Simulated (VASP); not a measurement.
Li2S, 3 atoms in the cell. It takes space group Fm-3m (No. 225, cubic). Conventional cell: a = 5.706 Å, b = 5.706 Å, c = 5.706 Å, α = 90.00°, β = 90.00°, γ = 90.00°. Li (site symmetry -43m) has 4 S at 2.47 Å and 6 Li at 2.85 Å within 3.3 Å. S (site symmetry m-3m) has 8 Li at 2.47 Å within 3.3 Å. 

```yaml
Program: VASP 6.6.1
Task: relaxation of cell and atoms
Functional: PBE
Dispersion: D3(BJ)
Potentials_or_basis: VASP PAW PBE potentials, release 64 (Li_sv, S)
Cutoff: 750 eV
k_mesh: 8 × 8 × 8
Occupations: gaussian, width 0.02 eV
Spin: no spin polarisation
Dipole_correction: no
Further_INCAR_settings: ALGO = Normal; EDIFF = 1e-07; IBRION = 2; EDIFFG = -0.005; NSW = 70; ISIF = 3
```

Potentials or basis: VASP PAW PBE potentials, release 64 (Li_sv, S).

Run with:

```console
$ cat potpaw_PBE.64/Li_sv/POTCAR potpaw_PBE.64/S/POTCAR > POTCAR
$ mpirun -np 1 vasp_std > vasp.out
```

Hardware: 1 thread of AMD EPYC 7R43 64-Core Processor (Zen 3), on a shared host.

Task: How long does it take, and how much memory?

Result: Wall time 2.3 min on 1 thread of AMD EPYC 7R43 64-Core Processor (Zen 3) (shared host), peak memory 0.19 GiB. Counts: scf iterations 37, k points 29, ion steps 4.
